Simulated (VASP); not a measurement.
Runs of VASP 6.6.1 on NaCl. The structure is that of space group Fm-3m (No. 225), or close to it. The cells are those of the table. 

```csv
task,cell,k mesh,gap on the mesh (eV),pressure (GPa)
single point,"a = 3.556 Å, angles 60.0°, 2 atoms",12 × 12 × 12,(c),18.2
single point,"a = 3.260 Å, angles 60.0°, 2 atoms",12 × 12 × 12,6.22,(a)
relaxation of cell and atoms,"relaxed to 30 GPa from a = 3.438 Å, angles 60.0°, 2 atoms",8 × 8 × 8,6.93,30.0
relaxation of cell and atoms,"relaxed to 60 GPa from a = 3.260 Å, angles 60.0°, 2 atoms",12 × 12 × 12,6.23,60.0
single point,"a = 3.336 Å, angles 60.0°, 2 atoms",12 × 12 × 12,6.55,45.5
single point,"a = 3.730 Å, angles 60.0°, 2 atoms",12 × 12 × 12,5.79,(b)
```

Alike in all rows: level PBEsol; potentials or basis VASP PAW PBE potentials, release 64 (Na_pv, Cl); no spin polarisation; cutoff (eV) 500; smearing gaussian 0.02 eV.

Q: Estimate the missing entries.

A: (a) 60.8; (b) 7.2; (c) 6.59.

Caveats: the PAW data sets were made with another functional, which shifts forces and pressure a little; the cell stands under pressure (at least some runs); the cell is relaxed towards a set pressure, so the run minimises the enthalpy, not the energy (at least some runs).

A k mesh can miss the band edges.

Wall times with 2 atoms in the input: PBEsol single point (4 runs), 8.1 to 28 s each; PBEsol cell relaxation (2 runs), 21 to 40 s each. They ran on one MPI rank of various AMD EPYC and Intel Xeon processors. Launch command: `mpirun -np 1 vasp_std > vasp.out`. The times give a sense of scale, and aren't a controlled comparison. The hosts were shared, so the times are rough.
